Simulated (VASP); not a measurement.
## Au: single point with r2SCAN

Crystal: Au.

```
Au
1.0
     0.00000    3.03867    3.03867
     3.03867    0.00000    3.03867
     3.03867    3.03867    0.00000
Au
2
Direct
  0.00000 0.00000 0.00000
  0.25000 0.25000 0.25000
```

This isn't the form of Au at room conditions, which is fcc.

* Program: VASP 6.6.1
* Task: single point
* Functional: r2SCAN
* Potentials or basis: VASP PAW PBE potentials, release 64 (Au)
* Cutoff: 550 eV
* k mesh: 10 × 10 × 10
* Occupations: fermi-dirac, width 0.05 eV
* Spin: no spin polarisation

```yaml
Pressure: 0.0 GPa
Band_gap_on_the_k_mesh: zero (bands 11 and 12 overlap by 0.70 eV)
```

Levels at points of the mesh, in eV from the Fermi level:
| k point | band 9 | band 10 | band 11 | band 12 | band 13 | band 14 |
| --- | --- | --- | --- | --- | --- | --- |
| (0.00, 0.00, 0.00) | -2.44 | -1.40 | -1.40 | 9.14 | 10.16 | 10.17 |
| (0.50, 0.00, 0.00) | -1.52 | -1.52 | -0.83 | -0.38 | 7.19 | 7.19 |
| (0.50, 0.50, 0.00) | -1.34 | -1.34 | 0.30 | 0.30 | 3.98 | 3.98 |

It took 4.3 min on 1 thread of Intel Xeon 8259CL, on a shared host, peak memory 0.23 GiB.

Caveat: the PAW data sets were made with another functional, which shifts forces and pressure a little; spin-orbit coupling is left out, which moves the levels of the heavy elements.
